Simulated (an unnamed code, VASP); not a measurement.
Two plane-wave programs on Ru

```
CELL_PARAMETERS angstrom
2.70580 0.00000 0.00000
-1.35290 2.34329 0.00000
0.00000 0.00000 4.28190
ATOMIC_POSITIONS crystal
Ru 0.66667 0.33333 0.75000
Ru 0.33333 0.66667 0.25000
```

Alike in both runs: task relaxation of cell and atoms; functional SVWN5; k mesh 11 × 11 × 6; occupations fermi-dirac, width 0.05 eV; no spin polarisation.

```csv
,VASP,unnamed code
version,VASP 6.6.1,unnamed code
potentials or method,"VASP PAW PBE potentials, release 64 (Ru_pv)",unnamed-code PAW
plane-wave cutoff (eV),600,420
valence electrons in the cell,28,32
```

```tsv
	VASP	unnamed code	unnamed code less VASP
gap on the k mesh at the Fermi level, each at its own relaxed structure (eV)	none	none	-
relaxed volume (Å³/atom)	13.08	13.08	0.000
relaxed length of the cell vector where the two differ most in proportion (Å)	4.229	4.229	-0.0002
```

VASP's potentials were made for PBE, not for SVWN5. A gap of «none» marks a metal or a gap that the smearing closes. VASP's potentials hold 28 valence electrons a cell and the unnamed code's 32, so a difference there can come from the potentials and not from the codes.

Noted on the unnamed code's run: the plane-wave basis is chosen anew once the cell has moved, so the energies of steps on either side of that aren't comparable.

Cost of the runs:

- unnamed code: 5.4 s of wall time on 2 threads of an Arm Neoverse V2, started by `dft run input.yaml --threads 2 --pin off --max-ram 5120MiB --backend cpu --events-out ev --progress --plain --runs-dir out`.

Each time is that of a single run on a shared host, so it is rough. The unnamed code's time covers its whole relaxation, of 6 steps. The unnamed code was a development build. These times show the scale of the cost.
